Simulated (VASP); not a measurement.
The system is CO2.

```xyz
3
Lattice="0.0000 2.1319 2.1319 2.1319 0.0000 2.1319 2.1319 2.1319 0.0000" Properties=species:S:1:pos:R:3 pbc="T T T"
C     0.0000    0.0000    0.0000
O     1.0659    1.0659    1.0659
O     3.1978    3.1978    3.1978
```

```yaml
Program: VASP 6.6.1
Task: relaxation of cell and atoms
Functional: PBE
Potentials_or_basis: VASP PAW PBE potentials, release 64 (C, O)
Cutoff: 600 eV
k_mesh: 7 × 7 × 7
Occupations: fermi-dirac, width 0.1 eV
Spin: no spin polarisation
```

At the start: pressure 38.4 GPa; volume 6.46 Å³/atom.

Task: Where does the relaxation end?

Result: Over 5 steps the energy falls by 117.4 meV/atom and the volume is 7.60 Å³/atom (+17.6 %); space group Fm-3m (No. 225, to 0.1 Å) before and after.

Step by step:
| step | energy change (eV) | largest force (eV/Å) | pressure (GPa) | volume (Å³) |
| --- | --- | --- | --- | --- |
| 1 | 0.0000 | 0.0000 | 38.39 | 19.38 |
| 2 | -0.3202 | 0.0000 | -7.80 | 24.05 |
| 3 | -0.3521 | 0.0000 | 0.30 | 22.76 |
| 4 | -0.3521 | 0.0000 | -0.21 | 22.83 |
| 5 | -0.3521 | 0.0000 | 0.02 | 22.80 |

Final structure:
```xyz
3
Lattice="0.0000 2.2505 2.2505 2.2505 0.0000 2.2505 2.2505 2.2505 0.0000" Properties=species:S:1:pos:R:3 pbc="T T T"
C     0.0000    0.0000    0.0000
O     1.1253    1.1253    1.1253
O     3.3758    3.3758    3.3758
```

Caveat: the k points lie up to 0.35 Å⁻¹ apart in the final cell, too coarse for converged energies and pressures of a metal; the volume moved by over 15 % at a fixed basis, so the end points are rough.

Timing: the PBE cell relaxation behind this (3 atoms in its input) took 18 s on one MPI rank of Intel Xeon 8481C. The command was `mpirun -np 1 vasp_std > vasp.out`. The host was shared, so the time is rough.
